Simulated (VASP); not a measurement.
# CdSe (P6_3mc) in VASP: a series of runs

CdSe is run at these levels: r2SCAN, PBEsol; tasks: single point, relaxation of shape and atoms at fixed volume.

All numbers are computed with VASP 6.6.1; they aren't measurements. Logs are shortened: lines on timing, memory, paths and dates and some standing lists are left out, and cuts for length are marked.

## Step 1: The cell of the first run

The structure is hexagonal, space group P6_3mc (No. 186). Conventional cell: a = 4.426 Å, b = 4.426 Å, c = 7.215 Å, α = 90.00°, β = 90.00°, γ = 120.00°. Within 3.6 Å of Cd (site symmetry 3m) lie 4 Se at 2.71 Å. Se (site symmetry 3m) has 4 Cd at 2.71 Å within 3.6 Å.

## Step 2: Single point, r2SCAN (30.60 Å³/atom)

File POSCAR:

```
CdSe
1.0
    4.4258708196      0.0000000000      0.0000000000
   -2.2129354098      3.8329165636      0.0000000000
    0.0000000000      0.0000000000      7.2148889252
Cd Se
2 2
Direct
    0.3333333333      0.6666666667      0.0045109626
    0.6666666667      0.3333333333      0.5045109626
    0.3333333333      0.6666666667      0.3804890374
    0.6666666667      0.3333333333      0.8804890374
```

File INCAR.step1:

```
ALGO     = Normal         # electronic algorithm
EDIFF    = 1E-4           # SCF threshold, eV
ENCUT    = 520            # plane-wave cutoff, eV
GGA      = PE             # functional
ISMEAR   = 0              # smearing method
LASPH    = T              # aspherical terms in the spheres
LCHARG   = F              # write CHGCAR
LREAL    = F              # projectors in reciprocal space
LWAVE    = T              # write WAVECAR
NBANDS   = 26             # bands
NELM     = 80             # most SCF steps
PREC     = Accurate       # precision mode
SIGMA    = 0.02           # smearing width, eV
```

File INCAR.step2:

```
ALGO     = Normal         # electronic algorithm
EDIFF    = 1E-6           # SCF threshold, eV
ENCUT    = 520            # plane-wave cutoff, eV
ISIF     = 2              # what is computed and relaxed
ISMEAR   = 0              # smearing method
ISTART   = 1            
LASPH    = T              # aspherical terms in the spheres
LCHARG   = T              # write CHGCAR
LELF     = T              # ELF
LMIXTAU  = T            
LREAL    = F              # projectors in reciprocal space
LVHAR    = T            
LWAVE    = F              # write WAVECAR
METAGGA  = R2SCAN         # meta-GGA
NBANDS   = 26             # bands
NELM     = 80             # most SCF steps
PREC     = Accurate       # precision mode
SIGMA    = 0.02           # smearing width, eV
```

File KPOINTS:

```
k-points
0
Gamma
  6 6 4
```

Potentials or basis: VASP PAW PBE potentials, release 64 (Cd, Se).

On the command line:

```
cat potpaw_PBE.64/Cd/POTCAR potpaw_PBE.64/Se/POTCAR > POTCAR
cp INCAR.step1 INCAR
mpirun -np 1 vasp_std > vasp.out
cp INCAR.step2 INCAR
mpirun -np 1 vasp_std > vasp.out
```

OUTCAR:

```text
EDIFF = 1E-6
   ENCUT = 520
   ISIF = 2
   ISMEAR = 0
   ISTART = 1
   LASPH = T
   LREAL = F
   METAGGA = R2SCAN
   NELM = 80
   PREC = Accurate

 ion  position               nearest neighbor table
   1  0.333  0.667  0.005-   4 2.71   4 2.71   4 2.71   3 2.71
   2  0.667  0.333  0.505-   3 2.71   3 2.71   3 2.71   4 2.71
   3  0.333  0.667  0.380-   2 2.71   2 2.71   2 2.71   1 2.71
   4  0.667  0.333  0.880-   1 2.71   1 2.71   1 2.71   2 2.71

  LATTYP: Found a hexagonal cell.
 ALAT       =     4.4258708196
 C/A-ratio  =     1.6301625644

  Lattice vectors:

 A1 = (   4.4258708196,   0.0000000000,   0.0000000000)
 A2 = (  -2.2129354098,   3.8329165636,   0.0000000000)
 A3 = (   0.0000000000,   0.0000000000,   7.2148889252)

Analysis of symmetry for initial positions (statically):
=====================================================================
 Subroutine PRICEL returns:
 Original cell was already a primitive cell.

 Routine SETGRP: Setting up the symmetry group for a
 hexagonal supercell.

 Subroutine GETGRP returns: Found 12 space group operations
 (whereof  6 operations were pure point group operations)
 out of a pool of 24 trial point group operations.

The static configuration has the point symmetry C_3v.
 The point group associated with its full space group is C_6v.

Analysis of symmetry for dynamics (positions and initial velocities):
=====================================================================
 Subroutine PRICEL returns:
 Original cell was already a primitive cell.

 Routine SETGRP: Setting up the symmetry group for a
 hexagonal supercell.

 Subroutine GETGRP returns: Found 12 space group operations
 (whereof  6 operations were pure point group operations)
 out of a pool of 24 trial point group operations.

The dynamic configuration has the point symmetry C_3v.
 The point group associated with its full space group is C_6v.

 Subroutine INISYM returns: Found 12 space group operations
 (whereof  6 operations are pure point group operations),
 and found     1 'primitive' translations

----------------------------------------------------------------------------------------

                                     Primitive cell

  volume of cell :     122.3933

  direct lattice vectors                    reciprocal lattice vectors
     4.425870820  0.000000000  0.000000000     0.225944236  0.130448965  0.000000000
    -2.212935410  3.832916564  0.000000000     0.000000000  0.260897931  0.000000000
     0.000000000  0.000000000  7.214888925     0.000000000  0.000000000  0.138602272

  length of vectors
     4.425870820  4.425870820  7.214888925     0.260897931  0.260897931  0.138602272

  position of ions in fractional coordinates (direct lattice)
     0.333333333  0.666666667  0.004510963
     0.666666667  0.333333333  0.504510963
     0.333333333  0.666666667  0.380489037
     0.666666667  0.333333333  0.880489037

  ion indices of the primitive-cell ions
   primitive index   ion index
                 1           1
                 2           2
                 3           3
                 4           4

----------------------------------------------------------------------------------------

 KPOINTS: k-points

Automatic generation of k-mesh.
 Grid dimensions read from file:
 generate k-points for:    6    6    4

 Generating k-lattice:

  Cartesian coordinates                     Fractional coordinates (reciprocal lattice)
     0.037657373  0.021741494  0.000000000     0.166666667  0.000000000  0.000000000
     0.000000000  0.043482988  0.000000000     0.000000000  0.166666667  0.000000000
     0.000000000  0.000000000  0.034650568     0.000000000  0.000000000  0.250000000

  Length of vectors
     0.043482988  0.043482988  0.034650568

  Shift w.r.t. Gamma in fractional coordinates (k-lattice)
     0.000000000  0.000000000  0.000000000

 Subroutine IBZKPT returns following result:
 ===========================================

 Found     21 irreducible k-points:

 Following reciprocal coordinates:
            Coordinates               Weight
  0.000000  0.000000  0.000000      1.000000
  0.166667  0.000000  0.000000      6.000000
  0.333333  0.000000  0.000000      6.000000
  0.500000 -0.000000  0.000000      3.000000
  0.166667  0.166667  0.000000      6.000000
  0.333333  0.166667  0.000000     12.000000
[... 13 lines left out ...]
  0.333333  0.166667  0.500000     12.000000
  0.333333  0.333333  0.500000      2.000000
   k-points           NKPTS =     21   k-points in BZ     NKDIM =     21   number of bands    NBANDS=     26
   number of dos      NEDOS =    301   number of ions     NIONS =      4
   total plane-waves  NPLWV =  69984
   dimension x,y,z NGX =    36 NGY =   36 NGZ =   54
   dimension x,y,z NGXF=    72 NGYF=   72 NGZF=  108
   ions per type =               2   2
   NGX,Y,Z   is equivalent  to a cutoff of  13.52, 13.52, 12.44 a.u.
   NGXF,Y,Z  is equivalent  to a cutoff of  27.04, 27.04, 24.89 a.u.
 SYSTEM =  unknown system
   PREC   = accura    normal or accurate (medium, high low for compatibility)
   ISTART =      1    job   : 0-new  1-cont  2-samecut
   ICHARG =      0    charge: 1-file 2-atom 10-const
   ISPIN  =      1    spin polarized calculation?
   LNONCOLLINEAR =      F non collinear calculations
   LSORBIT =      F    spin-orbit coupling
   LASPH  =      T    aspherical Exc in radial PAW
   ENCUT  =  520.0 eV  38.22 Ry    6.18 a.u.   8.23  8.23 13.41*2*pi/ulx,y,z
   NELM   =     80;   NELMIN=  2; NELMDL=  0     # of ELM steps
   EDIFF  = 0.1E-05   stopping-criterion for ELM
   LREAL  =      F    real-space projection
[... 7 lines left out ...]
   TEBEG  =    0.0;   TEEND  =   0.0 temperature during run
   PSTRESS=    0.0 pullay stress
   NELECT =      36.0000    total number of electrons
   NUPDOWN=      -1.0000    fix difference up-down
   EMIN   =  10.00;   EMAX   =-10.00  energy-range for DOS
   EFERMI =   0.00;   METHOD = LEGACY
   ISMEAR =     0;   SIGMA  =   0.02  broadening in eV -4-tet -1-fermi 0-gaus
   EFERMI_NEDOS =   21; number of points for ismear=-14 and -15
   IALGO  =     38    algorithm
   IMIX   =      4    mixing-type and parameters
     AMIX     =   0.40;   BMIX     =  1.00
     AMIX_MAG =   1.60;   BMIX_MAG =  1.00
  volume/ion in A,a.u.               =      30.60       206.49
  Fermi-wavevector in a.u.,A,eV,Ry     =   1.088737  2.057415 16.127649  1.185349
  Thomas-Fermi vector in A             =   2.224925
   LORBIT       =      0    0 simple, 1 ext, 2 COOP (PROOUT), +10 PAW based schemes
   METAGGA = R2SCAN    functional components
   LHFCALC =     F    Hartree Fock is set to
   AEXX    =    0.0000 exact exchange contribution
   IVDW    =     0    specifies the selected vdW correction
   LEPSILON=     F    determine dielectric tensor
   LRPA    =     F    only Hartree local field effects (RPA)
 non-spin polarized calculation
 Gauss-broadening in eV      SIGMA  =   0.02
  energy-cutoff  :      520.00
  volume of cell :      122.39
 maximum number of plane-waves:      3309
 NGX is ok and might be reduce to    36

 number of electron      36.0000005 magnetization

 Free energy of the ion-electron system (eV)
  ---------------------------------------------------
  ext. energy  EPLUGINS =         0.00000000
  ---------------------------------------------------
  free energy    TOTEN  =       -71.77959323 eV

  energy without entropy =      -71.77959323  energy(sigma->0) =      -71.77959323

 E-fermi :   0.1174     XC(G=0):  -9.0230

 val. band max:        0.0142798110   @ k =   0.0000   0.0000   0.0000
 cond. band min:       0.9672701728   @ k =   0.0000   0.0000   0.0000
 fundamental gap:      0.9529903618
 Fermi energy:         0.1174211568

 k-point     1 :       0.0000    0.0000    0.0000
  band No.  band energies     occupation
      1     -12.5575      2.00000
      2     -12.2432      2.00000
      3      -7.9078      2.00000
      4      -7.9026      2.00000
      5      -7.9025      2.00000
      6      -7.8450      2.00000
[... 18 lines left out ...]
     25       7.4881      0.00000
     26       7.8332      0.00000

 k-point     2 :       0.1667    0.0000    0.0000
  band No.  band energies     occupation
      1     -12.4885      2.00000
      2     -12.2125      2.00000
      3      -7.8866      2.00000
      4      -7.8788      2.00000
      5      -7.8399      2.00000
      6      -7.8121      2.00000
[... 18 lines left out ...]
     25       7.4823      0.00000
     26       8.0708      0.00000

 k-point     3 :       0.3333    0.0000    0.0000
  band No.  band energies     occupation
      1     -12.3387      2.00000
      2     -12.1608      2.00000
      3      -7.8490      2.00000
      4      -7.8404      2.00000
      5      -7.7494      2.00000
      6      -7.7476      2.00000
[... 18 lines left out ...]
     25       8.2183      0.00000
     26       8.5512      0.00000

 k-point     4 :       0.5000   -0.0000    0.0000
  band No.  band energies     occupation
      1     -12.2490      2.00000
      2     -12.1489      2.00000
      3      -7.8349      2.00000
      4      -7.8271      2.00000
      5      -7.7176      2.00000
      6      -7.7032      2.00000
[... 18 lines left out ...]
     25       8.2030      0.00000
     26       9.9457      0.00000
[... 409 lines left out ...]
      1     -12.2714      2.00000
      2     -12.2714      2.00000
      3      -7.8196      2.00000
      4      -7.8196      2.00000
      5      -7.8015      2.00000
      6      -7.8015      2.00000
[... 18 lines left out ...]
     25       7.9226      0.00000
     26       7.9226      0.00000

 k-point    20 :       0.3333    0.1667    0.5000
  band No.  band energies     occupation
      1     -12.1944      2.00000
      2     -12.1944      2.00000
      3      -7.7951      2.00000
      4      -7.7951      2.00000
      5      -7.7733      2.00000
      6      -7.7733      2.00000
[... 18 lines left out ...]
     25       8.3466      0.00000
     26       8.3466      0.00000

 k-point    21 :       0.3333    0.3333    0.5000
  band No.  band energies     occupation
      1     -12.1693      2.00000
      2     -12.1693      2.00000
      3      -7.7790      2.00000
      4      -7.7790      2.00000
      5      -7.7707      2.00000
      6      -7.7707      2.00000
[... 18 lines left out ...]
     25       9.1573      0.00000
     26       9.1573      0.00000

------------------------ aborting loop because EDIFF is reached ----------------------------------------

  FORCE on cell =-STRESS in cart. coord.  units (eV):
  Direction    XX          YY          ZZ          XY          YZ          ZX
  --------------------------------------------------------------------------------------
  -------------------------------------------------------------------------------------
  Total       -1.8606583     -1.8606583     -1.8617506      0.0000000      0.0000000      0.0000000
  in kB      -24.3567570    -24.3567570    -24.3710555      0.0000000      0.0000000      0.0000000
  external PRESSURE =     -24.3615232 kB  Pullay stress =       0.0000000 kB

 VOLUME and BASIS-vectors are now :
 -----------------------------------------------------------------------------
  energy-cutoff  :      520.00
  volume of cell :      122.39
      direct lattice vectors                 reciprocal lattice vectors
     4.425870820  0.000000000  0.000000000     0.225944236  0.130448965  0.000000000
    -2.212935410  3.832916564  0.000000000     0.000000000  0.260897931  0.000000000
     0.000000000  0.000000000  7.214888925     0.000000000  0.000000000  0.138602272

 POSITION                                       TOTAL-FORCE (eV/Angst)
 -----------------------------------------------------------------------------------
     -0.00000      2.55528      0.03255         0.000000      0.000000     -0.002646
      2.21294      1.27764      3.63999         0.000000     -0.000000     -0.002646
     -0.00000      2.55528      2.74519        -0.000000      0.000000      0.002646
      2.21294      1.27764      6.35263        -0.000000     -0.000000      0.002646
 -----------------------------------------------------------------------------------
    total drift:                               -0.000000     -0.000000      0.004388

  FREE ENERGIE OF THE ION-ELECTRON SYSTEM (eV)
  ---------------------------------------------------
  free  energy   TOTEN  =       -71.7795932336 eV

  energy  without entropy=      -71.7795932336  energy(sigma->0) =      -71.77959323
```

It took 2 min on 1 thread of Intel Xeon 6975P-C (Granite Rapids), shared host; peak memory 0.3 GiB.

What came out:

```
Free energy            : -71.7796 eV
Pressure               : -2.4 GPa
Band gap on the k mesh : 0.95 eV
```

Forces in eV/Å, atoms in the order of the input:
```
Cd   0.000  0.000 -0.003
Cd   0.000  0.000 -0.003
Se   0.000  0.000  0.003
Se   0.000  0.000  0.003
```

Levels at points of the mesh, in eV from the valence-band top:
| k point | band 16 | band 17 | band 18 | band 19 | band 20 | band 21 |
| --- | --- | --- | --- | --- | --- | --- |
| (0.00, 0.00, 0.00) | -0.03 | 0.00 | 0.00 | 0.95 | 2.56 | 6.36 |
| (0.50, 0.00, 0.00) | -1.62 | -1.14 | -0.65 | 3.49 | 3.69 | 5.10 |
| (0.00, 0.00, 0.50) | -0.34 | -0.34 | -0.34 | 2.64 | 2.64 | 6.16 |
| (0.50, 0.00, 0.50) | -1.18 | -1.17 | -1.17 | 3.28 | 3.28 | 5.24 |

Caveat: the PAW data sets were made with another functional, which shifts forces and pressure a little.

## Step 3: Relaxation of shape and atoms at fixed volume, r2SCAN (27.13 Å³/atom)

This run uses another cell than the first one, of 27.13 Å³/atom.

File POSCAR:

```
CdSe
1.0
    4.2521253935      0.0000000000      0.0000000000
   -2.1260626967      3.6824486109      0.0000000000
    0.0000000000      0.0000000000      6.9316556360
Cd Se
2 2
Direct
    0.3333333333      0.6666666667      0.0045109626
    0.6666666667      0.3333333333      0.5045109626
    0.3333333333      0.6666666667      0.3804890374
    0.6666666667      0.3333333333      0.8804890374
```

File INCAR.step1:

```
SYSTEM = CdSe
  PREC = Accurate
  ENCUT = 600
  ISMEAR = 0
  SIGMA = 0.02
  LREAL = .FALSE.
  LASPH = .TRUE.
  NELM = 80
  GGA = PE
  ALGO = Normal
  EDIFF = 1E-4
  LWAVE = .TRUE.
  LCHARG = .FALSE.
```

File INCAR.step2:

```
SYSTEM = CdSe
  PREC = Accurate
  ENCUT = 600
  EDIFF = 1E-6
  ISMEAR = 0
  SIGMA = 0.02
  LREAL = .FALSE.
  LASPH = .TRUE.
  NELM = 80
  ALGO = Normal
  ISIF = 4
  LWAVE = .FALSE.
  LCHARG = .FALSE.
  METAGGA = R2SCAN
  LMIXTAU = .TRUE.
  IBRION = 2
  NSW = 50
  EDIFFG = -0.01
  ISTART = 1
```

File KPOINTS:

```
regular mesh
0
G
  6 6 4
  0 0 0
```

Potentials or basis: VASP PAW PBE potentials, release 64 (Cd, Se).

On the command line:

```
cat potpaw_PBE.64/Cd/POTCAR potpaw_PBE.64/Se/POTCAR > POTCAR
cp INCAR.step1 INCAR
mpirun -np 1 vasp_std > vasp.out
cp INCAR.step2 INCAR
mpirun -np 1 vasp_std > vasp.out
```

It took 1.7 min on 1 thread of Intel Xeon 6975P-C (Granite Rapids), shared host; peak memory 0.3 GiB.

Results (log left out):

```
Free energy                  : -71.7435 eV
Pressure after relaxing      : 3.9 GPa
Largest force after relaxing : 0.008 eV/Å
Band gap on the k mesh       : 1.24 eV
```

Forces on the atoms (eV/Å):
```
Cd   0.000  0.000  0.008
Cd   0.000  0.000  0.008
Se   0.000  0.000 -0.008
Se   0.000  0.000 -0.008
```

Final structure:
```xyz
4
Lattice="4.2521 0.0000 0.0000 -2.1261 3.6824 0.0000 0.0000 0.0000 6.9317" Properties=species:S:1:pos:R:3 pbc="T T T"
Cd    0.0000    2.4550    0.0313
Cd    2.1261    1.2275    3.4971
Se    0.0000    2.4550    2.6374
Se    2.1261    1.2275    6.1032
```

Levels at points of the mesh, in eV from the valence-band top:
| k point | band 16 | band 17 | band 18 | band 19 | band 20 | band 21 |
| --- | --- | --- | --- | --- | --- | --- |
| (0.00, 0.00, 0.00) | -0.05 | 0.00 | 0.00 | 1.24 | 2.71 | 6.37 |
| (0.50, 0.00, 0.00) | -2.02 | -1.44 | -0.82 | 3.70 | 3.76 | 5.07 |
| (0.00, 0.00, 0.50) | -0.43 | -0.43 | -0.43 | 2.91 | 2.91 | 6.37 |
| (0.50, 0.00, 0.50) | -1.47 | -1.47 | -1.47 | 3.36 | 3.36 | 5.28 |

Caveat: the relaxation stopped at its first step, so nothing moved; the PAW data sets were made with another functional, which shifts forces and pressure a little.

(Continued in part 2 of 2.)
